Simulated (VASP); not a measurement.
Crystal: Zr3AlN4.

```
Zr Al N
1.0
    -2.37741    2.37741    4.75482
     2.37741   -2.37741    4.75482
     2.37741    2.37741   -4.75482
Zr Al N
3 1 4
Direct
  0.25000 0.75000 0.50000
  0.75000 0.25000 0.50000
  0.00000 0.00000 0.00000
  0.50000 0.50000 0.00000
  0.50000 0.00000 0.50000
  0.00000 0.50000 0.50000
  0.25000 0.25000 0.00000
  0.75000 0.75000 0.00000
```

* Program: VASP 6.6.1
* Task: relaxation of cell and atoms
* Functional: PBE
* Potentials or basis: VASP PAW PBE potentials, release 64 (Zr_sv, Al, N)
* Cutoff: 600 eV
* k mesh: 6 × 6 × 6
* Occupations: gaussian, width 0.1 eV
* Spin: no spin polarisation

At the start: pressure -24.0 GPa; volume 13.44 Å³/atom.

Where does the relaxation end?

Over 11 steps the energy falls by 221.8 meV/atom and the volume is 11.46 Å³/atom (-14.7 %); space group I4/mmm (No. 139, to 0.1 Å) before and after.

The path:
```csv
step,energy change (eV),largest force (eV/Å),pressure (GPa),volume (Å³)
1,0.0000,0.8762,-23.98,107.50
2,0.4332,2.6485,50.77,79.14
3,-1.3289,1.8660,-0.28,92.75
4,-1.3306,1.8911,0.69,92.36
5,-1.5985,1.2808,1.63,91.38
6,-1.7453,0.0590,4.87,89.93
7,-1.7481,0.1792,4.27,90.14
8,-1.7143,0.1833,-6.48,94.42
9,-1.7741,0.0288,-0.27,91.80
10,-1.7741,0.0316,-0.19,91.77
11,-1.7746,0.0013,0.13,91.66
```

Final structure:
```
Zr Al N
1.0
    -2.26393    2.26393    4.47076
     2.26393   -2.26393    4.47076
     2.26393    2.26393   -4.47076
Zr Al N
3 1 4
Direct
  0.25000 0.75000 0.50000
  0.75000 0.25000 0.50000
  0.00000 0.00000 0.00000
  0.50000 0.50000 0.00000
  0.50000 0.00000 0.50000
  0.00000 0.50000 0.50000
  0.27481 0.27481 0.00000
  0.72519 0.72519 0.00000
```

Caveat: an odd number of electrons without spin polarisation forces a metal; a magnetic or distorted state may lie lower.

The PBE cell relaxation behind this (8 atoms in its input) took 34 min of wall time on one MPI rank of Intel Xeon Platinum 8259CL (Skylake/Cascade Lake). The command was `mpirun -np 1 vasp_std > vasp.out`. The host was shared with other jobs, which can slow a run.
